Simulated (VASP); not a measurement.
# P (C2/m) in VASP: notebook

Runs on P. Level: PBEsol. Tasks: single point.

Everything below comes from runs of VASP 6.6.1. Logs are shortened: lines on timing, memory, paths and dates and some standing lists are left out, and cuts for length are marked.

**1. The cell of the first run**

It takes space group C2/m (No. 12, monoclinic). Conventional cell: a = 8.581 Å, b = 7.573 Å, c = 5.030 Å, α = 90.00°, β = 90.48°, γ = 90.00°. Within 2.8 Å of P (site symmetry m) lie 3 P at 2.09 to 2.10 Å. P (site symmetry m) has 3 P at 2.09 to 2.10 Å within 2.8 Å. Within 2.8 Å of P (site symmetry 1) lie 3 P at 2.10 Å.

**2. Single point, PBEsol (strain -0.050 along x and y, -0.050 along z)**

File INCAR:

```
SYSTEM = P
PREC     = Accurate       ! precision mode
ENCUT    = 520            ! plane-wave cutoff, eV
EDIFF    = 1E-6           ! SCF threshold, eV
ISMEAR   = 0              ! smearing method
SIGMA    = 0.05           ! smearing width, eV
LREAL    = .FALSE.        ! projectors in reciprocal space
LASPH    = .TRUE.         ! aspherical terms in the spheres
NELM     = 60             ! most SCF steps
ALGO     = Normal         ! electronic algorithm
ISIF     = 2              ! what is computed and relaxed
LWAVE    = .FALSE.        ! write WAVECAR
LCHARG   = .FALSE.        ! write CHGCAR
GGA      = PS             ! functional
NBANDS   = 30             ! bands
```

File KPOINTS:

```
regular mesh
0
G
  6 6 6
  0 0 0
```

File POSCAR:

```
P
1.0
    4.2906738628     -3.7866075200     -0.0091770362
    4.2906738628      3.7866075200     -0.0091770362
   -0.0317518223      0.0000000000      5.0295488591
P
8
Direct
    0.8512742797      0.8512742797      0.2375644293
    0.1487257203      0.1487257203      0.7624355707
    0.7191783959      0.7191783959      0.5855434286
    0.2808216041      0.2808216041      0.4144565714
    0.5015958456      0.7783891987      0.2493767515
    0.2216108013      0.4984041544      0.7506232485
    0.4984041544      0.2216108013      0.7506232485
    0.7783891987      0.5015958456      0.2493767515
```

Potentials or basis: VASP PAW PBE potentials, release 64 (P).

Command:

```sh
$ cat potpaw_PBE.64/P/POTCAR > POTCAR
$ mpirun -np 1 vasp_std > vasp.out
```

OUTCAR:

```text
SYSTEM = P
   PREC = Accurate
   ENCUT = 520
   EDIFF = 1E-6
   ISMEAR = 0
   LREAL = .FALSE.
   LASPH = .TRUE.
   NELM = 60
   ISIF = 2
   GGA = PS

 ion  position               nearest neighbor table
   1  0.851  0.851  0.238-   3 2.09   5 2.10   8 2.10
   2  0.149  0.149  0.762-   4 2.09   6 2.10   7 2.10
   3  0.719  0.719  0.586-   1 2.09   5 2.10   8 2.10
   4  0.281  0.281  0.414-   2 2.09   6 2.10   7 2.10
   5  0.502  0.778  0.249-   1 2.10   8 2.10   3 2.10
   6  0.222  0.498  0.751-   2 2.10   7 2.10   4 2.10
   7  0.498  0.222  0.751-   2 2.10   6 2.10   4 2.10
   8  0.778  0.502  0.249-   1 2.10   5 2.10   3 2.10

  LATTYP: Found a base centered monoclinic cell.
 ALAT       =     8.5813673537
 B/A-ratio  =     0.8825184528
 C/A-ratio  =     0.5861127809
 COS(beta)  =    -0.0084517013

  Lattice vectors:

 A1 = (   4.2906738628,  -3.7866075200,  -0.0091770362)
 A2 = (   4.2906738628,   3.7866075200,  -0.0091770362)
 A3 = (  -0.0317518223,   0.0000000000,   5.0295488591)

Analysis of symmetry for initial positions (statically):
=====================================================================
 Subroutine PRICEL returns:
 Original cell was already a primitive cell.

 Routine SETGRP: Setting up the symmetry group for a
 base centered monoclinic supercell.

 Subroutine GETGRP returns: Found  4 space group operations
 (whereof  4 operations were pure point group operations)
 out of a pool of  4 trial point group operations.

The static configuration has the point symmetry C_2h.

Analysis of symmetry for dynamics (positions and initial velocities):
=====================================================================
 Subroutine PRICEL returns:
 Original cell was already a primitive cell.

 Routine SETGRP: Setting up the symmetry group for a
 base centered monoclinic supercell.

 Subroutine GETGRP returns: Found  4 space group operations
 (whereof  4 operations were pure point group operations)
 out of a pool of  4 trial point group operations.

The dynamic configuration has the point symmetry C_2h.

 Subroutine INISYM returns: Found  4 space group operations
 (whereof  4 operations are pure point group operations),
 and found     1 'primitive' translations

----------------------------------------------------------------------------------------

                                     Primitive cell

  volume of cell :     163.4289

  direct lattice vectors                    reciprocal lattice vectors
     4.290673863 -3.786607520 -0.009177036     0.116533386 -0.132044316  0.000735682
     4.290673863  3.786607520 -0.009177036     0.116533386  0.132044316  0.000735682
    -0.031751822  0.000000000  5.029548859     0.000425259  0.000000000  0.198827674

  length of vectors
     5.722618537  5.722618537  5.029649084     0.176114374  0.176114374  0.198828129

  position of ions in fractional coordinates (direct lattice)
     0.851274280  0.851274280  0.237564429
     0.148725720  0.148725720  0.762435571
     0.719178396  0.719178396  0.585543429
     0.280821604  0.280821604  0.414456571
     0.501595846  0.778389199  0.249376752
     0.221610801  0.498404154  0.750623248
     0.498404154  0.221610801  0.750623248
     0.778389199  0.501595846  0.249376752

  ion indices of the primitive-cell ions
   primitive index   ion index
                 1           1
                 2           2
                 3           3
                 4           4
                 5           5
                 6           6
                 7           7
                 8           8

----------------------------------------------------------------------------------------

 KPOINTS: regular mesh

Automatic generation of k-mesh.
 Grid dimensions read from file:
 generate k-points for:    6    6    6

 Generating k-lattice:

  Cartesian coordinates                     Fractional coordinates (reciprocal lattice)
     0.019422231 -0.022007386  0.000122614     0.166666667 -0.000000000  0.000000000
     0.019422231  0.022007386  0.000122614    -0.000000000  0.166666667  0.000000000
     0.000070877  0.000000000  0.033137946     0.000000000  0.000000000  0.166666667

  Length of vectors
     0.029352396  0.029352396  0.033138022

  Shift w.r.t. Gamma in fractional coordinates (k-lattice)
     0.000000000  0.000000000  0.000000000

 Subroutine IBZKPT returns following result:
 ===========================================

 Found     68 irreducible k-points:

 Following reciprocal coordinates:
            Coordinates               Weight
  0.000000  0.000000  0.000000      1.000000
  0.166667 -0.000000  0.000000      4.000000
  0.333333  0.000000 -0.000000      4.000000
  0.500000  0.000000 -0.000000      2.000000
  0.166667  0.166667  0.000000      2.000000
  0.333333  0.166667  0.000000      4.000000
[... 16 lines left out ...]
 -0.333333  0.166667  0.166667      4.000000
 -0.166667  0.166667  0.166667      4.000000
 [... further k-points ...]
   k-points           NKPTS =     68   k-points in BZ     NKDIM =     68   number of bands    NBANDS=     30
   number of dos      NEDOS =    301   number of ions     NIONS =      8
   total plane-waves  NPLWV =  92160
   dimension x,y,z NGX =    48 NGY =   48 NGZ =   40
   dimension x,y,z NGXF=    96 NGYF=   96 NGZF=   80
   ions per type =               8
   NGX,Y,Z   is equivalent  to a cutoff of  13.94, 13.94, 13.22 a.u.
   NGXF,Y,Z  is equivalent  to a cutoff of  27.89, 27.89, 26.44 a.u.
 SYSTEM =  P
   PREC   = accura    normal or accurate (medium, high low for compatibility)
   ISTART =      0    job   : 0-new  1-cont  2-samecut
   ICHARG =      2    charge: 1-file 2-atom 10-const
   ISPIN  =      1    spin polarized calculation?
   LNONCOLLINEAR =      F non collinear calculations
   LSORBIT =      F    spin-orbit coupling
   LASPH  =      T    aspherical Exc in radial PAW
   ENCUT  =  520.0 eV  38.22 Ry    6.18 a.u.  10.64 10.64  9.35*2*pi/ulx,y,z
   NELM   =     60;   NELMIN=  2; NELMDL= -5     # of ELM steps
   EDIFF  = 0.1E-05   stopping-criterion for ELM
   LREAL  =      F    real-space projection
   EDIFFG = 0.1E-04   stopping-criterion for IOM
   NSW    =      0    number of steps for IOM
   IBRION =     -1    ionic relax: 0-MD 1-quasi-New 2-CG
   NFREE  =      0    steps in history (QN), initial steepest desc. (CG)
   ISIF   =      2    stress and relaxation
   ISYM   =      2    0-nonsym 1-usesym 2-fastsym
   POTIM  = 0.5000    time-step for ionic-motion
   TEBEG  =    0.0;   TEEND  =   0.0 temperature during run
   PSTRESS=    0.0 pullay stress
   NELECT =      40.0000    total number of electrons
   NUPDOWN=      -1.0000    fix difference up-down
   EMIN   =  10.00;   EMAX   =-10.00  energy-range for DOS
   EFERMI =   0.00;   METHOD = LEGACY
   ISMEAR =     0;   SIGMA  =   0.05  broadening in eV -4-tet -1-fermi 0-gaus
   EFERMI_NEDOS =   21; number of points for ismear=-14 and -15
   IALGO  =     38    algorithm
   IMIX   =      4    mixing-type and parameters
     AMIX     =   0.40;   BMIX     =  1.00
     AMIX_MAG =   1.60;   BMIX_MAG =  1.00
  volume/ion in A,a.u.               =      20.43       137.86
  Fermi-wavevector in a.u.,A,eV,Ry     =   1.024044  1.935162 14.267961  1.048666
  Thomas-Fermi vector in A             =   2.157810
   LORBIT       =      0    0 simple, 1 ext, 2 COOP (PROOUT), +10 PAW based schemes
   GGA     = PS    functional components
   LHFCALC =     F    Hartree Fock is set to
   AEXX    =    0.0000 exact exchange contribution
   IVDW    =     0    specifies the selected vdW correction
   LEPSILON=     F    determine dielectric tensor
   LRPA    =     F    only Hartree local field effects (RPA)
 non-spin polarized calculation
 Gauss-broadening in eV      SIGMA  =   0.05
  energy-cutoff  :      520.00
  volume of cell :      163.43
 maximum number of plane-waves:      4426
 NGX is ok and might be reduce to    48

 number of electron      39.9999994 magnetization

 Free energy of the ion-electron system (eV)
  ---------------------------------------------------
  ext. energy  EPLUGINS =         0.00000000
  ---------------------------------------------------
  free energy    TOTEN  =       -43.55268753 eV

  energy without entropy =      -43.55268753  energy(sigma->0) =      -43.55268753

 E-fermi :   4.1951     XC(G=0):  -9.5318

 val. band max:        3.9843920455   @ k =  -0.1667   0.1667   0.5000
 cond. band min:       5.9506572039   @ k =   0.0000   0.0000   0.0000
 fundamental gap:      1.9662651584
 Fermi energy:         4.1950581368

 k-point     1 :       0.0000    0.0000    0.0000
  band No.  band energies     occupation
      1     -12.0348      2.00000
      2     -11.4991      2.00000
      3      -4.7373      2.00000
      4      -4.4636      2.00000
      5      -3.9825      2.00000
      6      -3.8324      2.00000
[... 22 lines left out ...]
     29      10.3298      0.00000
     30      10.8490      0.00000

 k-point     2 :       0.1667   -0.0000    0.0000
  band No.  band energies     occupation
      1     -12.0020      2.00000
      2     -11.5302      2.00000
      3      -4.7496      2.00000
      4      -4.4789      2.00000
      5      -3.9756      2.00000
      6      -3.9104      2.00000
[... 22 lines left out ...]
     29      10.2078      0.00000
     30      10.6190      0.00000

 k-point     3 :       0.3333    0.0000   -0.0000
  band No.  band energies     occupation
      1     -11.9164      2.00000
      2     -11.6125      2.00000
      3      -4.7896      2.00000
      4      -4.4435      2.00000
      5      -4.2028      2.00000
      6      -3.9004      2.00000
[... 682 lines left out ...]
     29       9.7575      0.00000
     30       9.9090      0.00000

 k-point    24 :      -0.1667    0.1667    0.1667
  band No.  band energies     occupation
      1     -11.9250      2.00000
      2     -11.5733      2.00000
      3      -4.7350      2.00000
      4      -4.6449      2.00000
      5      -4.3373      2.00000
      6      -3.9971      2.00000
[... 22 lines left out ...]
     29      10.0357      0.00000
     30      10.3617      0.00000

 [... further k-points ...]

------------------------ aborting loop because EDIFF is reached ----------------------------------------

  FORCE on cell =-STRESS in cart. coord.  units (eV):
  Direction    XX          YY          ZZ          XY          YZ          ZX
  --------------------------------------------------------------------------------------
  -------------------------------------------------------------------------------------
  Total       13.1263951     12.9658472     12.8971077      0.0000000      0.0000000     -0.0000155
  in kB      128.6847535    127.1108205    126.4369318      0.0000000      0.0000000     -0.0001517
  external PRESSURE =     127.4108353 kB  Pullay stress =       0.0000000 kB

 VOLUME and BASIS-vectors are now :
 -----------------------------------------------------------------------------
  energy-cutoff  :      520.00
  volume of cell :      163.43
      direct lattice vectors                 reciprocal lattice vectors
     4.290673863 -3.786607520 -0.009177036     0.116533386 -0.132044316  0.000735682
     4.290673863  3.786607520 -0.009177036     0.116533386  0.132044316  0.000735682
    -0.031751822  0.000000000  5.029548859     0.000425259  0.000000000  0.198827674

 POSITION                                       TOTAL-FORCE (eV/Angst)
 -----------------------------------------------------------------------------------
      7.29754      0.00000      1.17922         3.033628      0.000000     -1.170942
      1.25206      0.00000      3.83198        -3.033628      0.000000      1.170942
      6.15293      0.00000      2.93182         0.136772      0.000000      3.174099
      2.39667      0.00000      2.07938        -0.136772      0.000000     -3.174099
      5.48408      1.04811      1.24251        -1.571067      2.580980     -1.039214
      3.06552      1.04811      3.76869         1.571067      2.580980      1.039214
      3.06552     -1.04811      3.76869         1.571067     -2.580980      1.039214
      5.48408     -1.04811      1.24251        -1.571067     -2.580980     -1.039214
 -----------------------------------------------------------------------------------
    total drift:                                0.000000     -0.000000      0.000000

  FREE ENERGIE OF THE ION-ELECTRON SYSTEM (eV)
  ---------------------------------------------------
  free  energy   TOTEN  =       -43.5526875283 eV

  energy  without entropy=      -43.5526875283  energy(sigma->0) =      -43.55268753
```

Wall time 4.2 min (1 thread of AMD EPYC 9R45 (Zen 5), shared host); peak memory 0.37 GiB.

What came out:

```yaml
Free_energy: -43.5527 eV
Pressure: 12.7 GPa
Largest_force: 3.252 eV/Å
Band_gap_on_the_k_mesh: 1.97 eV (least direct gap 2.50 eV)
```

Forces in eV/Å, atoms in the order of the input:
```
P    3.034  0.000 -1.171
P   -3.034  0.000  1.171
P    0.137  0.000  3.174
P   -0.137  0.000 -3.174
P   -1.571  2.581 -1.039
P    1.571  2.581  1.039
P    1.571 -2.581  1.039
P   -1.571 -2.581 -1.039
```

Caveat: the cell differs from its parent crystal (strain -0.050 along x and y, -0.050 along z); the cell stands under pressure; this functional lacks dispersion, which holds the molecules together, so the pressure and a relaxed volume are unreliable; the PAW data sets were made with another functional, which shifts forces and pressure a little.

**3. Single point, PBEsol (strain -0.050 along x and y, -0.025 along z)**

File INCAR:

```
SYSTEM = P
PREC = Accurate
ENCUT = 520
EDIFF = 1E-6
ISMEAR = 0
SIGMA = 0.05
LREAL = .FALSE.
LASPH = .TRUE.
NELM = 80
ALGO = Normal
ISIF = 2
LWAVE = .FALSE.
LCHARG = .FALSE.
GGA = PS
NBANDS = 30
```

KPOINTS is that of step 2.

Edit POSCAR of step 2 so:

```diff
@@ -2,5 +2,5 @@
 1.0
-    4.2906738628     -3.7866075200     -0.0091770362
-    4.2906738628      3.7866075200     -0.0091770362
-   -0.0317518223      0.0000000000      5.0295488591
+    4.2906738628     -3.7866075200     -0.0094185371
+    4.2906738628      3.7866075200     -0.0094185371
+   -0.0317518223      0.0000000000      5.1619054080
 P
```

Potentials or basis: VASP PAW PBE potentials, release 64 (P).

Command:

```sh
$ cat potpaw_PBE.64/P/POTCAR > POTCAR
$ mpirun -np 1 vasp_std > vasp.out
```

It took 3.8 min on 1 thread of AMD EPYC 9R45 (Zen 5), shared host; peak memory 0.38 GiB.

The run converged. Its results:

| Property | Result |
| --- | --- |
| Free energy | -43.8176 eV |
| Pressure | 10.1 GPa |
| Largest force | 2.905 eV/Å |
| Band gap on the k mesh | 1.95 eV (least direct gap 2.48 eV) |

Forces on the atoms (eV/Å):
```
P    2.821  0.000 -0.696
P   -2.821  0.000  0.696
P    0.109  0.000  1.774
P   -0.109  0.000 -1.774
P   -1.455  2.415 -0.612
P    1.455  2.415  0.612
P    1.455 -2.415  0.612
P   -1.455 -2.415 -0.612
```

Stress tensor (GPa, compression positive):
```
11.53  0.00 -0.09
 0.00 11.55  0.00
-0.09  0.00  7.17
```

Levels at points of the mesh, in eV from the valence-band top:
```
           k point  band 16  band 17  band 18  band 19  band 20  band 21  band 22  band 23  band 24  band 25
(0.00, 0.00, 0.00)    -1.15    -1.09    -1.08    -0.94    -0.55     1.95     2.98     3.01     3.10     4.13
(0.50, 0.00, 0.00)    -1.12    -0.95    -0.89    -0.78    -0.72     2.78     2.86     3.53     3.66     4.55
(0.50, 0.50, 0.00)    -1.21    -1.11    -1.01    -0.55    -0.49     2.85     3.17     3.33     3.35     3.70
(0.00, 0.00, 0.50)    -1.56    -1.17    -1.09    -0.72    -0.66     3.46     3.89     3.93     3.93     4.82
(0.50, 0.00, 0.50)    -1.16    -0.93    -0.62    -0.21    -0.03     2.74     3.18     3.74     3.87     4.24
(0.50, 0.50, 0.50)    -1.14    -0.92    -0.88    -0.72    -0.64     2.89     3.03     3.06     3.55     3.60
```

Caveat: the cell differs from its parent crystal (strain -0.050 along x and y, -0.025 along z); the cell stands under pressure; this functional lacks dispersion, which holds the molecules together, so the pressure and a relaxed volume are unreliable; the PAW data sets were made with another functional, which shifts forces and pressure a little.

[end of part 1 of 2]
